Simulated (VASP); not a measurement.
# B3C4 (R-3m) in VASP: a series of runs

Runs on B3C4. Level: PBE. Tasks: single point.

All numbers are computed with VASP 6.6.1; they aren't measurements. Logs are shortened: lines on timing, memory, paths and dates and some standing lists are left out, and cuts for length are marked.

## Step 1: The cell of the first run

Symmetry: R-3m, No. 166, trigonal system. Conventional cell: a = 4.414 Å, b = 4.414 Å, c = 15.187 Å, α = 90.00°, β = 90.00°, γ = 120.00°. B (site symmetry 3m) has 3 C at 1.55 Å and 1 B at 1.65 Å within 2.1 Å. B (site symmetry -3m) has 2 B at 1.65 Å within 2.2 Å. Within 2.1 Å of C (site symmetry 2/m) lie 2 B at 1.55 Å. C (site symmetry -3m) has 6 C at 2.21 Å and 6 B at 2.70 Å within 2.9 Å.

The cell was generated, and may not be a known phase.

## Step 2: Single point, PBE

INCAR

```
SYSTEM = B3C4
ALGO = Normal
EDIFF = 1E-6
ENCUT = 600
GGA = PE
GGA_COMPAT = .False.
ISIF = 2
ISMEAR = 0
LASPH = .True.
LCHARG = .False.
LREAL = .False.
LWAVE = .False.
NBANDS = 22
NELM = 120
PREC = Accurate
SIGMA = 0.2
```

KPOINTS

```
k-points
0
Gamma
  4 4 4
  0 0 0
```

POSCAR

```
B3C4
1.0
    2.2070039865      1.2742143457      5.0622160228
   -2.2070039865      1.2742143457      5.0622160228
    0.0000000000     -2.5484286914      5.0622160228
B C
3 4
Direct
    0.1086681322      0.1086681322      0.1086681322
    0.8913318678      0.8913318678      0.8913318678
    0.0000000000      0.0000000000      0.0000000000
    0.0000000000      0.0000000000      0.5000000000
    0.5000000000      0.0000000000      0.0000000000
    0.0000000000      0.5000000000      0.0000000000
    0.5000000000      0.5000000000      0.5000000000
```

Potentials or basis: VASP PAW PBE potentials, release 64 (B, C).

Started as:

```
cat potpaw_PBE.64/B/POTCAR potpaw_PBE.64/C/POTCAR > POTCAR
mpirun -np 1 vasp_std > vasp.out
```

OUTCAR:

```text
SYSTEM = B3C4
   EDIFF = 1E-6
   ENCUT = 600
   GGA = PE
   ISIF = 2
   ISMEAR = 0
   LASPH = .True.
   LREAL = .False.
   NELM = 120
   PREC = Accurate

 ion  position               nearest neighbor table
   1  0.109  0.109  0.109-   4 1.55   5 1.55   6 1.55   3 1.65
   2  0.891  0.891  0.891-   4 1.55   5 1.55   6 1.55   3 1.65
   3  0.000  0.000  0.000-   1 1.65   2 1.65
   4  0.000  0.000  0.500-   1 1.55   2 1.55
   5  0.500  0.000  0.000-   1 1.55   2 1.55
   6  0.000  0.500  0.000-   1 1.55   2 1.55
   7  0.500  0.500  0.500-

  LATTYP: Found a trigonal (rhomboedric) cell.
 ALAT       =     5.6674967893
 COS(alpha) =     0.6967130907

  Lattice vectors:

 A1 = (   2.2070039865,   1.2742143457,   5.0622160228)
 A2 = (  -2.2070039865,   1.2742143457,   5.0622160228)
 A3 = (   0.0000000000,  -2.5484286914,   5.0622160228)

Analysis of symmetry for initial positions (statically):
=====================================================================
 Subroutine PRICEL returns:
 Original cell was already a primitive cell.

 Routine SETGRP: Setting up the symmetry group for a
 trigonal (rhombohedral) supercell.

 Subroutine GETGRP returns: Found 12 space group operations
 (whereof 12 operations were pure point group operations)
 out of a pool of 12 trial point group operations.

The static configuration has the point symmetry D_3d.

Analysis of symmetry for dynamics (positions and initial velocities):
=====================================================================
 Subroutine PRICEL returns:
 Original cell was already a primitive cell.

 Routine SETGRP: Setting up the symmetry group for a
 trigonal (rhombohedral) supercell.

 Subroutine GETGRP returns: Found 12 space group operations
 (whereof 12 operations were pure point group operations)
 out of a pool of 12 trial point group operations.

The dynamic configuration has the point symmetry D_3d.

 Subroutine INISYM returns: Found 12 space group operations
 (whereof 12 operations are pure point group operations),
 and found     1 'primitive' translations

----------------------------------------------------------------------------------------

                                     Primitive cell

  volume of cell :      85.4157

  direct lattice vectors                    reciprocal lattice vectors
     2.207003987  1.274214346  5.062216023     0.226551471  0.130799553  0.065847315
    -2.207003987  1.274214346  5.062216023    -0.226551471  0.130799553  0.065847315
     0.000000000 -2.548428691  5.062216023     0.000000000 -0.261599106  0.065847315

  length of vectors
     5.667496789  5.667496789  5.667496789     0.269759080  0.269759080  0.269759080

  position of ions in fractional coordinates (direct lattice)
     0.108668132  0.108668132  0.108668132
     0.891331868  0.891331868  0.891331868
     0.000000000  0.000000000  0.000000000
     0.000000000  0.000000000  0.500000000
     0.500000000  1.000000000  0.000000000
     1.000000000  0.500000000  0.000000000
     0.500000000  0.500000000  0.500000000

  ion indices of the primitive-cell ions
   primitive index   ion index
                 1           1
                 2           2
                 3           3
                 4           4
                 5           5
                 6           6
                 7           7

----------------------------------------------------------------------------------------

 KPOINTS: k-points

Automatic generation of k-mesh.
 Grid dimensions read from file:
 generate k-points for:    4    4    4

 Generating k-lattice:

  Cartesian coordinates                     Fractional coordinates (reciprocal lattice)
     0.056637868  0.032699888  0.016461829     0.250000000 -0.000000000  0.000000000
    -0.056637868  0.032699888  0.016461829    -0.000000000  0.250000000  0.000000000
     0.000000000 -0.065399776  0.016461829     0.000000000  0.000000000  0.250000000

  Length of vectors
     0.067439770  0.067439770  0.067439770

  Shift w.r.t. Gamma in fractional coordinates (k-lattice)
     0.000000000  0.000000000  0.000000000

 Subroutine IBZKPT returns following result:
 ===========================================

 Found     13 irreducible k-points:

 Following reciprocal coordinates:
            Coordinates               Weight
  0.000000  0.000000  0.000000      1.000000
  0.250000 -0.000000  0.000000      6.000000
  0.500000 -0.000000  0.000000      3.000000
  0.250000  0.250000  0.000000      6.000000
  0.500000  0.250000  0.000000     12.000000
 -0.250000  0.250000  0.000000      6.000000
  0.500000  0.500000  0.000000      3.000000
  0.250000  0.250000  0.250000      2.000000
  0.500000  0.250000  0.250000      6.000000
 -0.250000  0.250000  0.250000      6.000000
  0.500000  0.500000  0.250000      6.000000
 -0.250000  0.500000  0.250000      6.000000
  0.500000  0.500000  0.500000      1.000000
   k-points           NKPTS =     13   k-points in BZ     NKDIM =     13   number of bands    NBANDS=     22
   number of dos      NEDOS =    301   number of ions     NIONS =      7
   total plane-waves  NPLWV = 110592
   dimension x,y,z NGX =    48 NGY =   48 NGZ =   48
   dimension x,y,z NGXF=    96 NGYF=   96 NGZF=   96
   ions per type =               3   4
   NGX,Y,Z   is equivalent  to a cutoff of  14.08, 14.08, 14.08 a.u.
   NGXF,Y,Z  is equivalent  to a cutoff of  28.16, 28.16, 28.16 a.u.
 SYSTEM =  B3C4
   PREC   = accura    normal or accurate (medium, high low for compatibility)
   ISTART =      0    job   : 0-new  1-cont  2-samecut
   ICHARG =      2    charge: 1-file 2-atom 10-const
   ISPIN  =      1    spin polarized calculation?
   LNONCOLLINEAR =      F non collinear calculations
   LSORBIT =      F    spin-orbit coupling
   LASPH  =      T    aspherical Exc in radial PAW
   ENCUT  =  600.0 eV  44.10 Ry    6.64 a.u.  11.32 11.32 11.32*2*pi/ulx,y,z
   NELM   =    120;   NELMIN=  2; NELMDL= -5     # of ELM steps
   EDIFF  = 0.1E-05   stopping-criterion for ELM
   LREAL  =      F    real-space projection
   EDIFFG = 0.1E-04   stopping-criterion for IOM
   NSW    =      0    number of steps for IOM
   IBRION =     -1    ionic relax: 0-MD 1-quasi-New 2-CG
   NFREE  =      0    steps in history (QN), initial steepest desc. (CG)
   ISIF   =      2    stress and relaxation
   ISYM   =      2    0-nonsym 1-usesym 2-fastsym
   POTIM  = 0.5000    time-step for ionic-motion
   TEBEG  =    0.0;   TEEND  =   0.0 temperature during run
   PSTRESS=    0.0 pullay stress
   NELECT =      25.0000    total number of electrons
   NUPDOWN=      -1.0000    fix difference up-down
   EMIN   =  10.00;   EMAX   =-10.00  energy-range for DOS
   EFERMI =   0.00;   METHOD = LEGACY
   ISMEAR =     0;   SIGMA  =   0.20  broadening in eV -4-tet -1-fermi 0-gaus
   EFERMI_NEDOS =   21; number of points for ismear=-14 and -15
   IALGO  =     38    algorithm
   IMIX   =      4    mixing-type and parameters
     AMIX     =   0.40;   BMIX     =  1.00
     AMIX_MAG =   1.60;   BMIX_MAG =  1.00
  volume/ion in A,a.u.               =      12.20        82.34
  Fermi-wavevector in a.u.,A,eV,Ry     =   1.086949  2.054035 16.074701  1.181457
  Thomas-Fermi vector in A             =   2.223097
   LORBIT       =      0    0 simple, 1 ext, 2 COOP (PROOUT), +10 PAW based schemes
   GGA     = PE    functional components
   LHFCALC =     F    Hartree Fock is set to
   AEXX    =    0.0000 exact exchange contribution
   IVDW    =     0    specifies the selected vdW correction
   LEPSILON=     F    determine dielectric tensor
   LRPA    =     F    only Hartree local field effects (RPA)
 non-spin polarized calculation
 Gauss-broadening in eV      SIGMA  =   0.20
  energy-cutoff  :      600.00
  volume of cell :       85.42
 maximum number of plane-waves:      2870
 NGX is ok and might be reduce to    48

 number of electron      25.0000000 magnetization

 Free energy of the ion-electron system (eV)
  ---------------------------------------------------
  ext. energy  EPLUGINS =         0.00000000
  ---------------------------------------------------
  free energy    TOTEN  =       -41.20143772 eV

  energy without entropy =      -41.16291622  energy(sigma->0) =      -41.18217697

 E-fermi :   2.3539     XC(G=0):  -8.9494

 val. band max:        2.3000197276   @ k =  -0.2500   0.2500   0.2500
 cond. band min:       2.4805037306   @ k =   0.5000   0.5000   0.2500
 fundamental gap:      0.1804840030
 Fermi energy:         2.3539168728

 k-point     1 :       0.0000    0.0000    0.0000
  band No.  band energies     occupation
      1     -14.1175      2.00000
      2      -8.6422      2.00000
      3      -6.9117      2.00000
      4      -6.9117      2.00000
      5      -5.6491      2.00000
      6      -5.1043      2.00000
[... 14 lines left out ...]
     21       8.5857      0.00000
     22       9.3000      0.00000

 k-point     2 :       0.2500   -0.0000    0.0000
  band No.  band energies     occupation
      1     -13.6640      2.00000
      2     -10.1277      2.00000
      3      -7.5199      2.00000
      4      -7.3409      2.00000
      5      -5.8445      2.00000
      6      -5.0950      2.00000
[... 14 lines left out ...]
     21       8.4492      0.00000
     22       9.7243      0.00000

 k-point     3 :       0.5000   -0.0000    0.0000
  band No.  band energies     occupation
      1     -12.6919      2.00000
      2     -11.7580      2.00000
      3      -7.9037      2.00000
      4      -7.8943      2.00000
      5      -5.7548      2.00000
      6      -4.2838      2.00000
[... 14 lines left out ...]
     21       9.2448      0.00000
     22      10.6041      0.00000
[... 201 lines left out ...]
 k-point    12 :      -0.2500    0.5000    0.2500
  band No.  band energies     occupation
      1     -12.7836      2.00000
      2     -11.3673      2.00000
      3      -9.4649      2.00000
      4      -6.3790      2.00000
      5      -5.2172      2.00000
      6      -4.6241      2.00000
[... 14 lines left out ...]
     21       9.9878      0.00000
     22      10.4792      0.00000

 k-point    13 :       0.5000    0.5000    0.5000
  band No.  band energies     occupation
      1     -14.0742      2.00000
      2      -8.8956      2.00000
      3      -6.9691      2.00000
      4      -6.9691      2.00000
      5      -6.1159      2.00000
      6      -5.1955      2.00000
[... 14 lines left out ...]
     21       9.2897      0.00000
     22      10.3345      0.00000

------------------------ aborting loop because EDIFF is reached ----------------------------------------

  FORCE on cell =-STRESS in cart. coord.  units (eV):
  Direction    XX          YY          ZZ          XY          YZ          ZX
  --------------------------------------------------------------------------------------
  -------------------------------------------------------------------------------------
  Total       -0.0490224     -0.0490224     -0.0854337      0.0000000      0.0000000      0.0000000
  in kB       -0.9195337     -0.9195337     -1.6025152      0.0000000      0.0000000      0.0000000
  external PRESSURE =      -1.1471942 kB  Pullay stress =       0.0000000 kB

 VOLUME and BASIS-vectors are now :
 -----------------------------------------------------------------------------
  energy-cutoff  :      600.00
  volume of cell :       85.42
      direct lattice vectors                 reciprocal lattice vectors
     2.207003987  1.274214346  5.062216023     0.226551471  0.130799553  0.065847315
    -2.207003987  1.274214346  5.062216023    -0.226551471  0.130799553  0.065847315
     0.000000000 -2.548428691  5.062216023     0.000000000 -0.261599106  0.065847315

 POSITION                                       TOTAL-FORCE (eV/Angst)
 -----------------------------------------------------------------------------------
      0.00000      0.00000      1.65030        -0.000000      0.000000     -0.094569
      0.00000      0.00000     13.53634        -0.000000     -0.000000      0.094569
      0.00000      0.00000      0.00000        -0.000000      0.000000      0.000000
      0.00000     -1.27421      2.53111         0.000000      0.000000      0.000000
      1.10350      0.63711      2.53111        -0.000000      0.000000     -0.000000
     -1.10350      0.63711      2.53111         0.000000      0.000000      0.000000
      0.00000      0.00000      7.59332        -0.000000      0.000000      0.000000
 -----------------------------------------------------------------------------------
    total drift:                               -0.000000     -0.000000      0.000000

  FREE ENERGIE OF THE ION-ELECTRON SYSTEM (eV)
  ---------------------------------------------------
  free  energy   TOTEN  =       -41.2014377174 eV

  energy  without entropy=      -41.1629162184  energy(sigma->0) =      -41.18217697
```

Run time: 66 s. Hardware: 1 thread of Intel Xeon 8481C, shared host; peak memory 0.3 GiB.

What came out:

| Item | Value |
| --- | --- |
| Free energy | -41.2014 eV |
| Pressure | -0.1 GPa |
| Largest force | 0.095 eV/Å |
| Band gap on the k mesh | zero (an odd number of electrons rules out a gap without spin polarisation) |

Forces in eV/Å, atoms in the order of the input:
```
B    0.000  0.000 -0.095
B    0.000  0.000  0.095
B    0.000  0.000  0.000
C    0.000  0.000  0.000
C    0.000  0.000  0.000
C    0.000  0.000  0.000
C    0.000  0.000  0.000
```

Caveat: the k points lie up to 0.42 Å⁻¹ apart, too coarse for converged energies and pressures of a metal; an odd number of electrons without spin polarisation forces a metal; a magnetic or distorted state may lie lower.

## Step 3: Single point, PBE

This run uses another cell than the first one, of 7.45 Å³/atom.

INCAR

```
ALGO = Normal
EDIFF = 1E-6
ENCUT = 600
GGA = PE
GGA_COMPAT = F
ISIF = 2
ISMEAR = 0
LASPH = T
LCHARG = T
LELF = T
LREAL = F
LVHAR = T
LWAVE = F
NBANDS = 22
NELM = 120
PREC = Accurate
SIGMA = 0.2
```

KPOINTS

```
k-points
0
Gamma
  6 6 6
```

POSCAR

```
B3C4
1.0
    1.3521032636      0.7806371832      8.2297186941
   -1.3521032636      0.7806371832      8.2297186941
    0.0000000000     -1.5612743664      8.2297186941
B C
3 4
Direct
    0.7700125655      0.7700125655      0.7700125655
    0.2299874345      0.2299874345      0.2299874345
    0.0000000000      0.0000000000      0.0000000000
    0.8900287877      0.8900287877      0.8900287877
    0.1099712123      0.1099712123      0.1099712123
    0.7016993774      0.7016993774      0.7016993774
    0.2983006226      0.2983006226      0.2983006226
```

Potentials or basis: VASP PAW PBE potentials, release 64 (B, C).

Started as:

```
cat potpaw_PBE.64/B/POTCAR potpaw_PBE.64/C/POTCAR > POTCAR
mpirun -np 1 vasp_std > vasp.out
```

It took 5.4 min on 1 thread of Intel Xeon 8481C, shared host; peak memory 0.62 GiB.

It converged, with:

```yaml
Free_energy: -49.5275 eV
Pressure: -0.2 GPa
Largest_force: 0.048 eV/Å
Band_gap_on_the_k_mesh: zero (an odd number of electrons rules out a gap without spin polarisation)
```

Forces in eV/Å, atoms in the order of the input:
```
B    0.000  0.000 -0.013
B    0.000  0.000  0.013
B    0.000  0.000  0.000
C    0.000  0.000  0.048
C    0.000  0.000 -0.048
C    0.000  0.000  0.038
C    0.000  0.000 -0.038
```

Stress tensor (GPa, compression positive):
```
-0.41  0.00  0.00
 0.00 -0.41  0.00
 0.00  0.00  0.17
```

Levels at points of the mesh, in eV from the Fermi level:
```csv
k point,band 8,band 9,band 10,band 11,band 12,band 13,band 14,band 15,band 16,band 17
"(0.00, 0.00, 0.00)",-0.55,-0.47,-0.47,0.87,1.08,1.08,1.57,1.57,4.05,8.14
"(0.50, 0.00, 0.00)",-5.11,-4.00,-3.07,-2.32,-2.08,-1.79,1.53,2.22,2.41,5.99
"(0.50, 0.50, 0.00)",-5.14,-4.04,-2.92,-2.23,-2.22,-0.95,1.03,1.96,2.26,6.00
"(0.50, 0.50, 0.50)",-0.62,-0.39,-0.39,1.03,1.03,1.60,1.60,2.81,2.92,8.20
```

Caveat: the k points lie up to 0.45 Å⁻¹ apart, too coarse for converged energies and pressures of a metal; an odd number of electrons without spin polarisation forces a metal; a magnetic or distorted state may lie lower.

The gap in the log of VASP goes by the Fermi energy; the results here count the filled bands.